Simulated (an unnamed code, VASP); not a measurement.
Ga2O3 in VASP and in the unnamed code

```xyz
10
Lattice="2.5287 1.4600 4.5410 -2.5287 1.4600 4.5410 0.0000 -2.9199 4.5410" Properties=species:S:1:pos:R:3 pbc="T T T"
Ga    0.0000    0.0000    4.9230
Ga    0.0000    0.0000    2.0385
Ga    0.0000    0.0000    8.7001
Ga    0.0000    0.0000   11.5846
O    -0.9954    1.4728    7.9464
O    -0.7778   -1.5985    7.9464
O     1.7732    0.1257    7.9464
O     0.9954   -1.4728    5.6767
O     0.7778    1.5985    5.6767
O    -1.7732   -0.1257    5.6767
```

Alike in both runs: task single point; functional PBE; k mesh 6 × 6 × 6; occupations gaussian, width 0.05 eV; no spin polarisation.

```csv
,VASP,unnamed code
version,VASP 6.6.1,unnamed code
potentials or method,"VASP PAW PBE potentials, release 64 (Ga_d, O)","scalar-relativistic, plane waves, PAW"
plane-wave cutoff (eV),600,420
valence electrons in the cell,88,88
```

VASP gave:

| Item | Value |
| --- | --- |
| gap on the k mesh at the Fermi level (eV) | 2.39 |
| pressure (GPa) | 1.0 |
| traceless stress, the component that is largest in VASP (GPa) | -0.04 |
| rms of the force components (eV/Å) | 0.150 |

Estimate the unnamed code's values.

gap on the k mesh at the Fermi level (eV): 2.40; pressure (GPa): 0.4; traceless stress, the component that is largest in VASP (GPa): 0.05; rms of the force components (eV/Å): 0.145.

Atom by atom the forces differ by 0.007 eV/Å (rms over components). With one functional, cell and mesh, what is left measures potentials, basis and numerics.

Time and hardware:

|  | VASP | unnamed code |
| --- | --- | --- |
| wall time | not given | 35 s |
| run on | 1 core | 2 threads |
| processor | virtual AMD Turin | Intel Xeon Platinum 8259CL (Skylake/Cascade Lake) |
| launch command | `mpirun -np 1 vasp_std > vasp.out` | `dft run input.yaml --threads 2 --pin off --max-ram 5120MiB --backend cpu --events-out ev --progress --plain --runs-dir out` |

Each time is that of a single run on a host shared with other jobs, which can slow it. A run may also have computed things that aren't shown. The unnamed code was a development build. These times show the scale of the cost.
